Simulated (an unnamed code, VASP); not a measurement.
ScBSbP3 in VASP and in the unnamed code

```xyz
6
Lattice="4.6825 0.0000 0.0000 0.0000 4.6825 0.0000 0.0000 0.0000 5.2116" Properties=species:S:1:pos:R:3 pbc="T T T"
Sc    0.0000    0.0000    2.6058
B     2.3413    2.3413    0.0000
Sb    0.0000    0.0000    0.0000
P     2.3413    0.0000    2.6058
P     0.0000    2.3413    2.6058
P     2.3413    2.3413    2.6058
```

Alike in both runs: task relaxation of cell and atoms; functional PBE; k mesh 4 × 4 × 4; occupations gaussian, width 0.1 eV; no spin polarisation.

|  | VASP | unnamed code |
| --- | --- | --- |
| version | VASP 6.6.1 | unnamed code |
| potentials or method | VASP PAW PBE potentials, release 64 (Sc_sv, B, Sb, P), cutoff 600 eV | scalar-relativistic, plane waves, PAW |
| valence electrons in the cell | 34 | 44 |

|  | VASP | unnamed code | unnamed code less VASP |
| --- | --- | --- | --- |
| gap on the k mesh at the Fermi level, each at its own relaxed structure (eV) | none | none | - |
| relaxed volume (Å³/atom) | 22.05 | 22.06 | +0.014 |
| relaxed length of the cell vector where the two differ most in proportion (Å) | 5.377 | 5.422 | +0.0445 |

A gap of «none» marks a metal or a gap that the smearing closes. VASP's potentials hold 34 valence electrons a cell and the unnamed code's 44, so a difference there can come from the potentials and not from the codes.

Neither program's run includes spin-orbit coupling. Noted on VASP's run: the volume moved by over 15 %.

Time and hardware:

|  | VASP | unnamed code |
| --- | --- | --- |
| wall time | not given | 36 s |
| run on | 1 core | 1 thread |
| processor | virtual AMD Turin | Intel Xeon at 2.5 GHz (Skylake/Cascade Lake) |
| launch command | `mpirun -np 1 vasp_std > vasp.out` | `dft run input.yaml --threads 1 --pin off --max-ram 2560MiB --backend cpu --events-out ev --progress --plain --runs-dir out` |

Each run was timed once on a shared host, so it is rough. The unnamed code's time covers its whole relaxation, of 5 steps. The unnamed code was a development build.
